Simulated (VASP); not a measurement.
# MgSe (F-43m) in VASP: single point with r2SCAN

Aim: the single point of MgSe with r2SCAN.

Program: VASP 6.6.1. These are calculated values, not measurements. Logs are shortened: lines on timing, memory, paths and dates and some standing lists are left out, and cuts for length are marked.

### 1 The cell of the first run

Symmetry: F-43m, No. 216, cubic system. Conventional cell: a = 5.947 Å, b = 5.947 Å, c = 5.947 Å, α = 90.00°, β = 90.00°, γ = 90.00°. Mg (site symmetry -43m) has 4 Se at 2.58 Å within 3.4 Å. Se (site symmetry -43m) has 4 Mg at 2.58 Å within 3.4 Å.

### 2 Single point, r2SCAN

Input file POSCAR:

```
MgSe
1.0
    0.0000000000      2.9735414851      2.9735414851
    2.9735414851      0.0000000000      2.9735414851
    2.9735414851      2.9735414851      0.0000000000
Mg Se
1 1
Direct
    0.0000000000      0.0000000000      0.0000000000
    0.2500000000      0.2500000000      0.2500000000
```

Input file INCAR.step1:

```
SYSTEM = MgSe
  ALGO = Normal
  EDIFF = 1E-5
  ENCUT = 660
  GGA = PE
  GGA_COMPAT = .False.
  ISMEAR = 0
  LASPH = .True.
  LCHARG = .False.
  LREAL = .False.
  LWAVE = .True.
  NBANDS = 11
  NELM = 120
  PREC = Accurate
  SIGMA = 0.01
```

Input file INCAR.step2:

```
SYSTEM = MgSe
  ALGO = Normal
  EDIFF = 1E-6
  ENCUT = 660
  GGA_COMPAT = .False.
  ISIF = 2
  ISMEAR = 0
  ISTART = 1
  LASPH = .True.
  LCHARG = .True.
  LELF = .True.
  LMIXTAU = .True.
  LREAL = .False.
  LVHAR = .True.
  LWAVE = .False.
  METAGGA = R2SCAN
  NBANDS = 11
  NELM = 120
  PREC = Accurate
  SIGMA = 0.01
```

Input file KPOINTS:

```
k-points
0
Gamma
  6 6 6
  0 0 0
```

Potentials or basis: VASP PAW PBE potentials, release 64 (Mg, Se).

Started as:

```sh
> cat potpaw_PBE.64/Mg/POTCAR potpaw_PBE.64/Se/POTCAR > POTCAR
> cp INCAR.step1 INCAR
> mpirun -np 1 vasp_std > vasp.out
> cp INCAR.step2 INCAR
> mpirun -np 1 vasp_std > vasp.out
```

OUTCAR:

```text
SYSTEM = MgSe
   EDIFF = 1E-6
   ENCUT = 660
   ISIF = 2
   ISMEAR = 0
   ISTART = 1
   LASPH = .True.
   LREAL = .False.
   METAGGA = R2SCAN
   NELM = 120
   PREC = Accurate

 ion  position               nearest neighbor table
   1  0.000  0.000  0.000-   2 2.58   2 2.58   2 2.58   2 2.58
   2  0.250  0.250  0.250-   1 2.58   1 2.58   1 2.58   1 2.58

  LATTYP: Found a face centered cubic cell.
 ALAT       =     5.9470829702

  Lattice vectors:

 A1 = (   0.0000000000,   2.9735414851,   2.9735414851)
 A2 = (   2.9735414851,   0.0000000000,   2.9735414851)
 A3 = (   2.9735414851,   2.9735414851,   0.0000000000)

Analysis of symmetry for initial positions (statically):
=====================================================================
 Subroutine PRICEL returns:
 Original cell was already a primitive cell.

 Routine SETGRP: Setting up the symmetry group for a
 face centered cubic supercell.

 Subroutine GETGRP returns: Found 24 space group operations
 (whereof 24 operations were pure point group operations)
 out of a pool of 48 trial point group operations.

The static configuration has the point symmetry T_d .

Analysis of symmetry for dynamics (positions and initial velocities):
=====================================================================
 Subroutine PRICEL returns:
 Original cell was already a primitive cell.

 Routine SETGRP: Setting up the symmetry group for a
 face centered cubic supercell.

 Subroutine GETGRP returns: Found 24 space group operations
 (whereof 24 operations were pure point group operations)
 out of a pool of 48 trial point group operations.

The dynamic configuration has the point symmetry T_d .

 Subroutine INISYM returns: Found 24 space group operations
 (whereof 24 operations are pure point group operations),
 and found     1 'primitive' translations

----------------------------------------------------------------------------------------

                                     Primitive cell

  volume of cell :      52.5838

  direct lattice vectors                    reciprocal lattice vectors
     0.000000000  2.973541485  2.973541485    -0.168149663  0.168149663  0.168149663
     2.973541485  0.000000000  2.973541485     0.168149663 -0.168149663  0.168149663
     2.973541485  2.973541485  0.000000000     0.168149663  0.168149663 -0.168149663

  length of vectors
     4.205222697  4.205222697  4.205222697     0.291243760  0.291243760  0.291243760

  position of ions in fractional coordinates (direct lattice)
     0.000000000  0.000000000  0.000000000
[... 77 lines left out ...]
   POTIM  = 0.5000    time-step for ionic-motion
   TEBEG  =    0.0;   TEEND  =   0.0 temperature during run
   PSTRESS=    0.0 pullay stress
   NELECT =       8.0000    total number of electrons
   NUPDOWN=      -1.0000    fix difference up-down
   EMIN   =  10.00;   EMAX   =-10.00  energy-range for DOS
   EFERMI =   0.00;   METHOD = LEGACY
   ISMEAR =     0;   SIGMA  =   0.01  broadening in eV -4-tet -1-fermi 0-gaus
   EFERMI_NEDOS =   21; number of points for ismear=-14 and -15
   IALGO  =     38    algorithm
   IMIX   =      4    mixing-type and parameters
     AMIX     =   0.40;   BMIX     =  1.00
     AMIX_MAG =   1.60;   BMIX_MAG =  1.00
  volume/ion in A,a.u.               =      26.29       177.43
  Fermi-wavevector in a.u.,A,eV,Ry     =   0.873952  1.651529 10.392018  0.763792
  Thomas-Fermi vector in A             =   1.993415
   LORBIT       =      0    0 simple, 1 ext, 2 COOP (PROOUT), +10 PAW based schemes
   METAGGA = R2SCAN    functional components
   LHFCALC =     F    Hartree Fock is set to
   AEXX    =    0.0000 exact exchange contribution
   IVDW    =     0    specifies the selected vdW correction
   LEPSILON=     F    determine dielectric tensor
   LRPA    =     F    only Hartree local field effects (RPA)
 non-spin polarized calculation
 Gauss-broadening in eV      SIGMA  =   0.01
  energy-cutoff  :      660.00
  volume of cell :       52.58
 maximum number of plane-waves:      2085
   NGX = 17   NGY = 17   NGZ = 17

 number of electron       8.0000000 magnetization

 Free energy of the ion-electron system (eV)
  ---------------------------------------------------
  ext. energy  EPLUGINS =         0.00000000
  ---------------------------------------------------
  free energy    TOTEN  =       -21.39908250 eV

  energy without entropy =      -21.39908250  energy(sigma->0) =      -21.39908250

 E-fermi :   0.4562     XC(G=0):  -8.5361

 val. band max:        0.3582272727   @ k =   0.0000   0.0000   0.0000
 cond. band min:       3.6761856660   @ k =   0.0000   0.0000   0.0000
 fundamental gap:      3.3179583933
 Fermi energy:         0.4562293377

 k-point     1 :       0.0000    0.0000    0.0000
  band No.  band energies     occupation
      1     -11.6429      2.00000
      2       0.3582      2.00000
      3       0.3582      2.00000
      4       0.3582      2.00000
      5       3.6762      0.00000
      6       8.1242      0.00000
      7       8.1242      0.00000
      8       8.1242      0.00000
      9      11.2922      0.00000
     10      11.2922      0.00000
     11      12.9788      0.00000
[... 197 lines left out ...]
 k-point    16 :      -0.3333    0.5000    0.1667
  band No.  band energies     occupation
      1     -10.8709      2.00000
      2      -2.2691      2.00000
      3      -1.2796      2.00000
      4      -0.9719      2.00000
      5       5.3886      0.00000
      6       7.1310      0.00000
      7       9.5444      0.00000
      8       9.9572      0.00000
      9      12.7600      0.00000
     10      14.2525      0.00000
     11      14.6307      0.00000

------------------------ aborting loop because EDIFF is reached ----------------------------------------

  FORCE on cell =-STRESS in cart. coord.  units (eV):
  Direction    XX          YY          ZZ          XY          YZ          ZX
  --------------------------------------------------------------------------------------
  -------------------------------------------------------------------------------------
  Total       -0.0689391     -0.0689391     -0.0689391      0.0000000     -0.0000000      0.0000000
  in kB       -2.1005073     -2.1005073     -2.1005073      0.0000000     -0.0000000      0.0000000
  external PRESSURE =      -2.1005073 kB  Pullay stress =       0.0000000 kB

 VOLUME and BASIS-vectors are now :
 -----------------------------------------------------------------------------
  energy-cutoff  :      660.00
  volume of cell :       52.58
      direct lattice vectors                 reciprocal lattice vectors
     0.000000000  2.973541485  2.973541485    -0.168149663  0.168149663  0.168149663
     2.973541485  0.000000000  2.973541485     0.168149663 -0.168149663  0.168149663
     2.973541485  2.973541485  0.000000000     0.168149663  0.168149663 -0.168149663

 POSITION                                       TOTAL-FORCE (eV/Angst)
 -----------------------------------------------------------------------------------
      0.00000      0.00000      0.00000         0.000000      0.000000      0.000000
      1.48677      1.48677      1.48677        -0.000000     -0.000000     -0.000000
 -----------------------------------------------------------------------------------
    total drift:                                0.000000      0.000000      0.000000

  FREE ENERGIE OF THE ION-ELECTRON SYSTEM (eV)
  ---------------------------------------------------
  free  energy   TOTEN  =       -21.3990825020 eV

  energy  without entropy=      -21.3990825020  energy(sigma->0) =      -21.39908250
```

OUTCAR.step1:

```text
SYSTEM = MgSe
   EDIFF = 1E-5
   ENCUT = 660
   GGA = PE
   ISMEAR = 0
   LASPH = .True.
   LREAL = .False.
[... 433 lines left out ...]
      0.00000      0.00000      0.00000         0.000000     -0.000000     -0.000000
      1.48677      1.48677      1.48677        -0.000000      0.000000      0.000000
 -----------------------------------------------------------------------------------
    total drift:                                0.000000      0.000000      0.000000

  FREE ENERGIE OF THE ION-ELECTRON SYSTEM (eV)
  ---------------------------------------------------
  free  energy   TOTEN  =        -7.5150122149 eV

  energy  without entropy=       -7.5150122149  energy(sigma->0) =       -7.51501221
```

Wall time 49 s (1 thread of Intel Xeon Platinum 8375C at 2.90GHz (Ice Lake), shared host); peak memory 0.22 GiB.

What came out:

```
Free energy            : -21.3991 eV
Pressure               : -0.2 GPa
Band gap on the k mesh : 3.32 eV
```

Caveat: the PAW data sets were made with another functional, which shifts forces and pressure a little.
